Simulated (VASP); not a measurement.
# MoS2 in VASP: single point with LDA

Aim: the single point of MoS2 with LDA.

Program: VASP 6.6.1. These are calculated values, not measurements. Logs are shortened: lines on timing, memory, paths and dates and some standing lists are left out, and cuts for length are marked.

## 1. The cell of the first run

The cell holds a sheet with vacuum, 3 atoms: a = 3.120 Å, b = 3.120 Å, c = 30.040 Å, α = 90.00°, β = 90.00°, γ = 120.00°.

## 2. Single point, LDA

File INCAR:

```
  PREC = Accurate
  ENCUT = 400
  EDIFF = 1E-6
  ISMEAR = 0
  SIGMA = 0.03
  LREAL = F
  LASPH = T
  NELM = 120
  ALGO = Normal
  ISIF = 2
  LWAVE = F
  LCHARG = F
  LDIPOL = T
  IDIPOL = 3
  DIPOL = 0.5 0.5 0.285
  NBANDS = 20
  GGA_COMPAT = F
  NELMDL = -8
```

File KPOINTS:

```
regular mesh
0
Gamma
  12 12 1
```

File POSCAR:

```
MoS2
1.0
    3.1199606501      0.0000000000      0.0000000000
   -1.5599803251      2.7019651818      0.0000000000
    0.0000000000      0.0000000000     30.0399999981
S Mo
2 1
Direct
    0.6666666667      0.3333333333      0.2332581908
    0.6666666667      0.3333333333      0.3366486001
    0.3333333333      0.6666666667      0.2849533955
```

Potentials or basis: VASP PAW LDA potentials, release 64 (S, Mo_sv).

Started as:

```
cat potpaw_LDA.64/S/POTCAR potpaw_LDA.64/Mo_sv/POTCAR > POTCAR
mpirun -np 1 vasp_std > vasp.out
```

OUTCAR:

```text
PREC = Accurate
   ENCUT = 400
   EDIFF = 1E-6
   ISMEAR = 0
   LREAL = F
   LASPH = T
   NELM = 120
   ISIF = 2
   NELMDL = -8

 ion  position               nearest neighbor table
   1  0.667  0.333  0.233-   3 2.38   3 2.38   3 2.38
   2  0.667  0.333  0.337-   3 2.38   3 2.38   3 2.38
   3  0.333  0.667  0.285-   2 2.38   2 2.38   2 2.38   1 2.38   1 2.38   1 2.38

  LATTYP: Found a hexagonal cell.
 ALAT       =     3.1199606501
 C/A-ratio  =     9.6283265615

  Lattice vectors:

 A1 = (   3.1199606501,   0.0000000000,   0.0000000000)
 A2 = (  -1.5599803251,   2.7019651818,   0.0000000000)
 A3 = (   0.0000000000,   0.0000000000,  30.0399999981)

Analysis of symmetry for initial positions (statically):
=====================================================================
 Subroutine PRICEL returns:
 Original cell was already a primitive cell.

 Routine SETGRP: Setting up the symmetry group for a
 hexagonal supercell.

 Subroutine GETGRP returns: Found 12 space group operations
 (whereof  6 operations were pure point group operations)
 out of a pool of 24 trial point group operations.

The static configuration has the point symmetry C_3v.
 The point group associated with its full space group is D_3h.

Analysis of symmetry for dynamics (positions and initial velocities):
=====================================================================
 Subroutine PRICEL returns:
 Original cell was already a primitive cell.

 Routine SETGRP: Setting up the symmetry group for a
 hexagonal supercell.

 Subroutine GETGRP returns: Found 12 space group operations
 (whereof  6 operations were pure point group operations)
 out of a pool of 24 trial point group operations.

The dynamic configuration has the point symmetry C_3v.
 The point group associated with its full space group is D_3h.

 Subroutine INISYM returns: Found 12 space group operations
 (whereof  6 operations are pure point group operations),
 and found     1 'primitive' translations

----------------------------------------------------------------------------------------

                                     Primitive cell

  volume of cell :     253.2380

  direct lattice vectors                    reciprocal lattice vectors
     3.119960650  0.000000000  0.000000000     0.320516863  0.185050497  0.000000000
    -1.559980325  2.701965182  0.000000000     0.000000000  0.370100994  0.000000000
     0.000000000  0.000000000 30.039999998     0.000000000  0.000000000  0.033288948

  length of vectors
     3.119960650  3.119960650 30.039999998     0.370100994  0.370100994  0.033288948

  position of ions in fractional coordinates (direct lattice)
     0.666666667  0.333333333  0.233258191
     0.666666667  0.333333333  0.336648600
     0.333333333  0.666666667  0.284953395

  ion indices of the primitive-cell ions
   primitive index   ion index
                 1           1
                 2           2
                 3           3

----------------------------------------------------------------------------------------

 KPOINTS: regular mesh

Automatic generation of k-mesh.
 Grid dimensions read from file:
 generate k-points for:   12   12    1

 Generating k-lattice:

  Cartesian coordinates                     Fractional coordinates (reciprocal lattice)
     0.026709739  0.015420875  0.000000000     0.083333333  0.000000000  0.000000000
     0.000000000  0.030841750  0.000000000     0.000000000  0.083333333  0.000000000
     0.000000000  0.000000000  0.033288948     0.000000000  0.000000000  1.000000000

  Length of vectors
     0.030841750  0.030841750  0.033288948

  Shift w.r.t. Gamma in fractional coordinates (k-lattice)
     0.000000000  0.000000000  0.000000000

 Subroutine IBZKPT returns following result:
 ===========================================

 Found     19 irreducible k-points:

 Following reciprocal coordinates:
            Coordinates               Weight
  0.000000  0.000000  0.000000      1.000000
  0.083333 -0.000000  0.000000      6.000000
  0.166667 -0.000000  0.000000      6.000000
  0.250000 -0.000000  0.000000      6.000000
  0.333333  0.000000  0.000000      6.000000
  0.416667 -0.000000  0.000000      6.000000
[... 11 lines left out ...]
  0.333333  0.250000  0.000000     12.000000
  0.333333  0.333333  0.000000      2.000000
   k-points           NKPTS =     19   k-points in BZ     NKDIM =     19   number of bands    NBANDS=     20
   number of dos      NEDOS =    301   number of ions     NIONS =      3
   total plane-waves  NPLWV =  78400
   dimension x,y,z NGX =    20 NGY =   20 NGZ =  196
   dimension x,y,z NGXF=    40 NGYF=   40 NGZF=  392
   ions per type =               2   1
   NGX,Y,Z   is equivalent  to a cutoff of  10.66, 10.66, 10.85 a.u.
   NGXF,Y,Z  is equivalent  to a cutoff of  21.31, 21.31, 21.69 a.u.
 SYSTEM =  unknown system
   PREC   = accura    normal or accurate (medium, high low for compatibility)
   ISTART =      0    job   : 0-new  1-cont  2-samecut
   ICHARG =      2    charge: 1-file 2-atom 10-const
   ISPIN  =      1    spin polarized calculation?
   LNONCOLLINEAR =      F non collinear calculations
   LSORBIT =      F    spin-orbit coupling
   LASPH  =      T    aspherical Exc in radial PAW
   ENCUT  =  400.0 eV  29.40 Ry    5.42 a.u.   5.09  5.09 48.99*2*pi/ulx,y,z
   NELM   =    120;   NELMIN=  2; NELMDL= -8     # of ELM steps
   EDIFF  = 0.1E-05   stopping-criterion for ELM
   LREAL  =      F    real-space projection
   EDIFFG = 0.1E-04   stopping-criterion for IOM
   NSW    =      0    number of steps for IOM
   IBRION =     -1    ionic relax: 0-MD 1-quasi-New 2-CG
   NFREE  =      0    steps in history (QN), initial steepest desc. (CG)
   ISIF   =      2    stress and relaxation
   ISYM   =      2    0-nonsym 1-usesym 2-fastsym
   POTIM  = 0.5000    time-step for ionic-motion
   TEBEG  =    0.0;   TEEND  =   0.0 temperature during run
   PSTRESS=    0.0 pullay stress
   NELECT =      26.0000    total number of electrons
   NUPDOWN=      -1.0000    fix difference up-down
   EMIN   =  10.00;   EMAX   =-10.00  energy-range for DOS
   EFERMI =   0.00;   METHOD = LEGACY
   ISMEAR =     0;   SIGMA  =   0.03  broadening in eV -4-tet -1-fermi 0-gaus
   EFERMI_NEDOS =   21; number of points for ismear=-14 and -15
   IALGO  =     38    algorithm
   IMIX   =      4    mixing-type and parameters
     AMIX     =   0.40;   BMIX     =  1.00
     AMIX_MAG =   1.60;   BMIX_MAG =  1.00
  volume/ion in A,a.u.               =      84.41       569.64
  Fermi-wavevector in a.u.,A,eV,Ry     =   0.766578  1.448622  7.995352  0.587642
  Thomas-Fermi vector in A             =   1.866947
   LORBIT       =      0    0 simple, 1 ext, 2 COOP (PROOUT), +10 PAW based schemes
   GGA     = CA    functional components
   LHFCALC =     F    Hartree Fock is set to
   AEXX    =    0.0000 exact exchange contribution
   IVDW    =     0    specifies the selected vdW correction
   LEPSILON=     F    determine dielectric tensor
   LRPA    =     F    only Hartree local field effects (RPA)
 non-spin polarized calculation
 Gauss-broadening in eV      SIGMA  =   0.03
  energy-cutoff  :      400.00
  volume of cell :      253.24
 maximum number of plane-waves:      4641
   NGX = 11   NGY = 11   NGZ = 97

 dipolmoment           0.000000      0.000000     -0.000007 electrons x Angstroem

 number of electron      26.0000001 magnetization

 dipolmoment           0.000000      0.000000      0.000005 electrons x Angstroem

 Free energy of the ion-electron system (eV)
  ---------------------------------------------------
  ext. energy  EPLUGINS =         0.00000000
  ---------------------------------------------------
  free energy    TOTEN  =       -24.36509097 eV

  energy without entropy =      -24.36509097  energy(sigma->0) =      -24.36509097

 E-fermi :  -3.3115     XC(G=0):  -2.6639

 val. band max:       -3.4458133754   @ k =   0.3333   0.3333   0.0000
 cond. band min:      -1.5764605323   @ k =   0.3333   0.3333   0.0000
 fundamental gap:      1.8693528431
 Fermi energy:        -3.3114623700

 k-point     1 :       0.0000    0.0000    0.0000
  band No.  band energies     occupation
      1     -63.8476      2.00000
      2     -38.2471      2.00000
      3     -37.9497      2.00000
      4     -37.9497      2.00000
      5     -17.6859      2.00000
      6     -16.2897      2.00000
[... 12 lines left out ...]
     19       2.3194      0.00000
     20       2.7496      0.00000

 k-point     2 :       0.0833   -0.0000    0.0000
  band No.  band energies     occupation
      1     -63.8442      2.00000
      2     -38.2406      2.00000
      3     -37.9820      2.00000
      4     -37.9569      2.00000
      5     -17.5726      2.00000
      6     -16.2445      2.00000
[... 12 lines left out ...]
     19       2.4599      0.00000
     20       2.9025      0.00000

 k-point     3 :       0.1667   -0.0000    0.0000
  band No.  band energies     occupation
      1     -63.8349      2.00000
      2     -38.2230      2.00000
      3     -38.0700      2.00000
      4     -37.9769      2.00000
      5     -17.2502      2.00000
      6     -16.1159      2.00000
[... 12 lines left out ...]
     19       2.8682      0.00000
     20       3.3322      0.00000

 k-point     4 :       0.2500   -0.0000    0.0000
  band No.  band energies     occupation
      1     -63.8222      2.00000
      2     -38.1988      2.00000
      3     -38.1884      2.00000
      4     -38.0039      2.00000
      5     -16.7711      2.00000
      6     -15.9267      2.00000
[... 314 lines left out ...]
 k-point    18 :       0.3333    0.2500    0.0000
  band No.  band energies     occupation
      1     -63.7920      2.00000
      2     -38.3385      2.00000
      3     -38.1946      2.00000
      4     -38.1415      2.00000
      5     -15.3670      2.00000
      6     -15.3431      2.00000
[... 12 lines left out ...]
     19       4.8796      0.00000
     20       5.8818      0.00000

 k-point    19 :       0.3333    0.3333    0.0000
  band No.  band energies     occupation
      1     -63.7903      2.00000
      2     -38.3034      2.00000
      3     -38.2496      2.00000
      4     -38.1382      2.00000
      5     -15.2959      2.00000
      6     -15.2762      2.00000
[... 12 lines left out ...]
     19       4.1686      0.00000
     20       6.1499      0.00000

------------------------ aborting loop because EDIFF is reached ----------------------------------------

 vacuum level on the upper side and lower side of the slab       (xc-potential included)        -0.007        -0.008

  FORCE on cell =-STRESS in cart. coord.  units (eV):
  Direction    XX          YY          ZZ          XY          YZ          ZX
  --------------------------------------------------------------------------------------
  -------------------------------------------------------------------------------------
  Total       -0.0227220     -0.0227220     -0.0495022      0.0000000      0.0000000      0.0000000
  in kB       -0.1437565     -0.1437565     -0.3131888      0.0000000      0.0000000      0.0000000
  external PRESSURE =      -0.2002340 kB  Pullay stress =       0.0000000 kB

 VOLUME and BASIS-vectors are now :
 -----------------------------------------------------------------------------
  energy-cutoff  :      400.00
  volume of cell :      253.24
      direct lattice vectors                 reciprocal lattice vectors
     3.119960650  0.000000000  0.000000000     0.320516863  0.185050497  0.000000000
    -1.559980325  2.701965182  0.000000000     0.000000000  0.370100994  0.000000000
     0.000000000  0.000000000 30.039999998     0.000000000  0.000000000  0.033288948

 POSITION                                       TOTAL-FORCE (eV/Angst)
 -----------------------------------------------------------------------------------
      1.55998      0.90066      7.00708         0.000000      0.000000     -0.014899
      1.55998      0.90066     10.11292        -0.000000      0.000000      0.014899
     -0.00000      1.80131      8.56000        -0.000000     -0.000000      0.000000
 -----------------------------------------------------------------------------------
    total drift:                                0.000001     -0.000000      0.000068

  FREE ENERGIE OF THE ION-ELECTRON SYSTEM (eV)
  ---------------------------------------------------
  free  energy   TOTEN  =       -24.3650909685 eV

  energy  without entropy=      -24.3650909685  energy(sigma->0) =      -24.36509097

 vacuum level on the upper side and lower side of the slab         2.699         2.699
```

Run time: 1.7 min. Hardware: 1 thread of Intel Xeon 8481C, shared host; peak memory 0.24 GiB.

Results:

- Free energy: -24.3651 eV
- Largest force: 0.015 eV/Å
- Band gap on the k mesh: 1.87 eV

Forces in eV/Å, atoms in the order of the input:
```
S    0.000  0.000 -0.015
S    0.000  0.000  0.015
Mo   0.000  0.000  0.000
```

Levels at points of the mesh, in eV from the valence-band top:
| k point | band 9 | band 10 | band 11 | band 12 | band 13 | band 14 | band 15 | band 16 | band 17 | band 18 |
| --- | --- | --- | --- | --- | --- | --- | --- | --- | --- | --- |
| (0.00, 0.00, 0.00) | -2.63 | -1.89 | -1.45 | -1.45 | -0.11 | 2.96 | 2.96 | 3.25 | 3.25 | 5.62 |
| (0.50, 0.00, 0.00) | -4.20 | -3.23 | -1.92 | -0.83 | -0.63 | 2.48 | 2.98 | 3.99 | 4.58 | 6.23 |
